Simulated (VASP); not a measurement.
Wanted: the native input for a VASP 6.6.1 run.

* Task: single point
* Functional: PBE
* Dispersion: D3(BJ)
* Potentials or basis: VASP PAW PBE potentials, release 64 (N, Si, Mo_sv)
* Cutoff: 520 eV
* k mesh: 15 × 15 × 1
* Occupations: gaussian, width 0.04 eV
* Spin: no spin polarisation
* Dipole correction: yes
* Further INCAR settings: ALGO = Normal; EDIFF = 1e-06; NBANDS = 30; NELMDL = -8

The structure of Si2MoN4 lies in POSCAR:

```
Si2MoN4
1.0
    2.8939869314      0.0000000000      0.0000000000
   -1.4469934657      2.5062662008      0.0000000000
    0.0000000000      0.0000000000     28.4769216780
N Si Mo
4 2 1
Direct
    0.6666666667      0.3333333333      0.4833725639
    0.3333333333      0.6666666667      0.5614503308
    0.3333333333      0.6666666667      0.6487757642
    0.6666666667      0.3333333333      0.7278026422
    0.3333333333      0.6666666667      0.5004575921
    0.3333333333      0.6666666667      0.7098723343
    0.0000000000      1.0000000000      0.6051629169
```

The input as run:

INCAR

```
ALGO = Normal
DIPOL = 0.5 0.5 0.605
EDIFF = 1E-6
ENCUT = 520
GGA = PE
GGA_COMPAT = False
IDIPOL = 3
ISIF = 2
ISMEAR = 0
IVDW = 12
LASPH = True
LCHARG = False
LDIPOL = True
LREAL = False
LWAVE = False
NBANDS = 30
NELM = 120
NELMDL = -8
PREC = Accurate
SIGMA = 0.04
```

KPOINTS

```
k-points
0
Gamma
  15 15 1
```

Potentials or basis: VASP PAW PBE potentials, release 64 (N, Si, Mo_sv).

Launch:

```sh
$ cat potpaw_PBE.64/N/POTCAR potpaw_PBE.64/Si/POTCAR potpaw_PBE.64/Mo_sv/POTCAR > POTCAR
$ mpirun -np 1 vasp_std > vasp.out
```

It gave:

```
Largest force              : 0.381 eV/Å
Band gap on the k mesh     : 1.79 eV (least direct gap 2.10 eV)
Dispersion energy per atom : -0.265 eV
```

Run time: 5.6 min on 1 thread of Intel Xeon 8481C, with other jobs on the host, peak memory 0.44 GiB.
